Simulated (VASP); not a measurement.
Wanted: the native input for a VASP 6.6.1 run.

```
Task                   : single point
Functional             : PBE
Potentials or basis    : VASP PAW PBE potentials, release 64 (Zn, Cd, S, O)
Cutoff                 : 520 eV
k mesh                 : 4 × 4 × 4
Occupations            : gaussian, width 0.1 eV
Spin                   : no spin polarisation
Dipole correction      : no
Further INCAR settings : ALGO = Normal; EDIFF = 1e-07; NBANDS = 39
```

The structure of ZnCd3SO lies in POSCAR:

```
ZnCd3SO
1.0
    5.2482092100      0.0000000000      0.0000000000
    0.0000000000      5.2482092100      0.0000000000
    0.0000000000      0.0000000000      5.2792352700
Zn Cd S O
1 3 1 1
Direct
    0.0000000000      0.0000000000      0.5000000000
    0.0000000000      0.5000000000      0.5000000000
    0.5000000000      0.0000000000      0.5000000000
    0.0000000000      0.0000000000      0.0000000000
    0.5000000000      0.5000000000      0.5000000000
    0.5000000000      0.5000000000      0.0000000000
```

The cell was generated, and may not be a known phase.

The input as run:

INCAR

```
SYSTEM = ZnCd3SO
PREC = Accurate
ENCUT = 520
EDIFF = 1E-7
ISMEAR = 0
SIGMA = 0.1
LREAL = .False.
LASPH = .True.
NELM = 60
ALGO = Normal
ISIF = 2
LWAVE = .False.
LCHARG = .True.
GGA = PE
LELF = .True.
LVHAR = .True.
NBANDS = 39
```

KPOINTS

```
Automatic mesh
0
Gamma
  4 4 4
  0 0 0
```

Potentials or basis: VASP PAW PBE potentials, release 64 (Zn, Cd, S, O).

Command:

```sh
$ cat potpaw_PBE.64/Zn/POTCAR potpaw_PBE.64/Cd/POTCAR potpaw_PBE.64/S/POTCAR potpaw_PBE.64/O/POTCAR > POTCAR
$ mpirun -np 1 vasp_std > vasp.out
```

Results of the run:

```json
{
 "Pressure": "-0.6 GPa",
 "Band gap on the k mesh": "zero (bands 30 and 31 overlap by 1.58 eV)"
}
```

Caveat: the stress differs along the axes, from -7 to 2 GPa.

Run time: 45 s on 1 thread of Intel(R) Xeon(R) 6975P-C (Granite Rapids) (shared host), peak memory 0.3 GiB.
